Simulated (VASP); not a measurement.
Set up this calculation in VASP 6.6.1, as the native input.

```yaml
Task: single point
Functional: PBE
Potentials_or_basis: VASP PAW PBE potentials, release 64 (Ti_sv, N)
Cutoff: 600 eV
k_mesh: 16 × 16 × 16
Occupations: methfessel-paxton, width 0.1 eV
Spin: no spin polarisation
Dipole_correction: no
Further_INCAR_settings: ALGO = Normal; EDIFF = 1e-06; NBANDS = 16
```

The structure of TiN lies in POSCAR:

```
TiN
1.0
    0.0000000000      2.1232936715      2.1232936715
    2.1232936715      0.0000000000      2.1232936715
    2.1232936715      2.1232936715      0.0000000000
Ti N
1 1
Direct
    0.0000000000      0.0000000000      0.0000000000
    0.5000000000      0.5000000000      0.5000000000
```

The input as run:

INCAR

```
SYSTEM = TiN
ALGO = Normal
EDIFF = 1E-6
ENCUT = 600
GGA = PE
GGA_COMPAT = .FALSE.
ISIF = 2
ISMEAR = 1
LASPH = .TRUE.
LCHARG = .TRUE.
LELF = .TRUE.
LREAL = .FALSE.
LVHAR = .TRUE.
LWAVE = .FALSE.
NBANDS = 16
NELM = 120
PREC = Accurate
SIGMA = 0.1
```

KPOINTS

```
k-points
0
G
  16 16 16
  0 0 0
```

Potentials or basis: VASP PAW PBE potentials, release 64 (Ti_sv, N).

Command:

```sh
$ cat potpaw_PBE.64/Ti_sv/POTCAR potpaw_PBE.64/N/POTCAR > POTCAR
$ mpirun -np 1 vasp_std > vasp.out
```

It gave:

```yaml
Pressure: 0.4 GPa
Band_gap_on_the_k_mesh: zero (an odd number of electrons rules out a gap without spin polarisation)
```

Caveat: an odd number of electrons without spin polarisation forces a metal; a magnetic or distorted state may lie lower.

It took 46 s on 1 thread of Intel(R) Xeon(R) Processor (Emerald Rapids) (shared host), peak memory 0.18 GiB.
